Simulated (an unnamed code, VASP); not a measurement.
# ZrO2 in VASP and in the unnamed code

```xyz
3
Lattice="0.0000 2.6111 2.5730 2.6111 0.0000 2.5730 2.6111 2.6111 0.0000" Properties=species:S:1:pos:R:3 pbc="T T T"
Zr    0.0000    0.0000    0.0000
O     1.3055    1.3055    1.2865
O     3.9166    3.9166    3.8595
```

Change from the starting cell: strain +0.030 along x and y, +0.015 along z, atoms carried along.

Alike in both runs: task single point; functional PBE; k mesh 8 × 8 × 8; occupations gaussian, width 0.05 eV; no spin polarisation.

```csv
,VASP,unnamed code
version,VASP 6.6.1,unnamed code
potentials or method,"VASP PAW PBE potentials, release 64 (Zr_sv, O), cutoff 600 eV","scalar-relativistic, plane waves, PAW"
valence electrons in the cell,24,24
```

```tsv
	VASP	unnamed code	unnamed code less VASP
gap on the k mesh at the Fermi level (eV)	3.02	3.02	+0.007
least direct gap on the mesh (eV)	3.49	3.49	+0.006
pressure (GPa)	-10.0	-10.1	-0.09
traceless stress, the component that is largest in VASP (GPa)	3.92	3.92	+0.002
```

With one functional, cell and mesh, what is left measures potentials, basis and numerics.

Time and hardware:

- unnamed code: 1.9 s of wall time on 1 thread of an Intel Xeon at 2.7 GHz, started by `dft run input.yaml --threads 1 --pin off --max-ram 2560MiB --backend cpu --events-out ev --progress --plain --runs-dir out`.

Each run was timed once on a shared host, so it is rough. A run may also have computed things that aren't shown. The unnamed code was a development build. These times show the scale of the cost.
